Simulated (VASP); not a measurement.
A run of VASP 6.6.1 is set up as follows.

INCAR

```
SYSTEM = Ta
PREC = Accurate
ENCUT = 520
EDIFF = 1E-7
ISMEAR = 0
SIGMA = 0.1
LREAL = .False.
LASPH = .True.
NELM = 80
ALGO = Fast
ISIF = 2
LWAVE = .False.
LCHARG = .True.
GGA = PE
LELF = .True.
LVHAR = .True.
NBANDS = 18
```

Contents of KPOINTS:

```
Automatic mesh
0
Gamma
  15 15 8
  0 0 0
```

The input POSCAR:

```
Ta
1.0
    2.9003720726      0.0000000000      0.0000000000
   -1.4501860363      2.5117958953      0.0000000000
    0.0000000000      0.0000000000      5.1662740000
Ta
2
Direct
    0.6666666700      0.3333333300      0.7674206788
    0.3333333300      0.6666666700      0.2500000000
```

Potentials or basis: VASP PAW PBE potentials, release 64 (Ta_pv).

Command:

```bash
$ cat potpaw_PBE.64/Ta_pv/POTCAR > POTCAR
$ mpirun -np 1 vasp_std > vasp.out
```

(1) Estimate the pressure.

(2) What does it give for the band gap on the k mesh?

(3) What does it give for the largest force?

## Answers

(1) -0.2 GPa.

(2) zero (bands 11 and 12 overlap by 2.09 eV).

(3) 1.010 eV/Å.

Caveat: the cell differs from its parent crystal (one atom moved); spin-orbit coupling is left out, which moves the levels of the heavy elements; forces of over 1 eV/Å act on the atoms, so gaps and moduli don't describe the material at rest.

Time and hardware: the PBE single point behind this (2 atoms in its input) took 63 s of wall time on one MPI rank of AMD EPYC 9R45 (Zen 5). The host was shared, so the time is rough.
